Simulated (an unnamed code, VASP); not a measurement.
# Two plane-wave programs on CaPd3

```
CELL_PARAMETERS angstrom
-2.11268 2.11268 3.97733
2.11268 -2.11268 3.97733
2.11268 2.11268 -3.97733
ATOMIC_POSITIONS crystal
Ca 0.00000 0.00000 0.00000
Pd 0.75000 0.25000 0.50000
Pd 0.25000 0.75000 0.50000
Pd 0.50000 0.50000 0.00000
```

Change from the starting cell: species swapped into the SmBi3 type (I4/mmm, No. 139).

Alike in both runs: functional PBE; k mesh 16 × 16 × 16; occupations gaussian, width 0.1 eV; no spin polarisation.

The unnamed code relaxed the structure, and its values are those at the end. VASP's run is a single point on that final structure, the one shown.

```csv
,VASP,unnamed code
version,VASP 6.6.1,unnamed code
potentials or method,"VASP PAW PBE potentials, release 64 (Ca_sv, Pd)","scalar-relativistic, plane waves, PAW"
plane-wave cutoff (eV),520,420
valence electrons in the cell,40,64
```

```csv
,VASP,unnamed code,unnamed code less VASP
gap on the k mesh at the Fermi level (eV),none,none,-
pressure (GPa),0.1,0.0,-0.11
```

A gap of «none» marks a metal or a gap that the smearing closes. VASP's potentials hold 40 valence electrons a cell and the unnamed code's 64, so a difference there can come from the potentials and not from the codes.

Run times:

|  | unnamed code | VASP |
| --- | --- | --- |
| wall time | 8.3 min | not given |
| run on | 1 thread | 1 core |
| processor | Arm Neoverse N1 | virtual AMD Turin |
| launch command | `dft run input.yaml --threads 1 --pin off --max-ram 2560MiB --backend cpu --events-out ev --progress --plain --runs-dir out` | `mpirun -np 1 vasp_std > vasp.out` |

Each time is that of a single run on a host shared with other jobs, which can slow it. The unnamed code's time covers its whole relaxation, of 5 steps. The unnamed code was a development build.
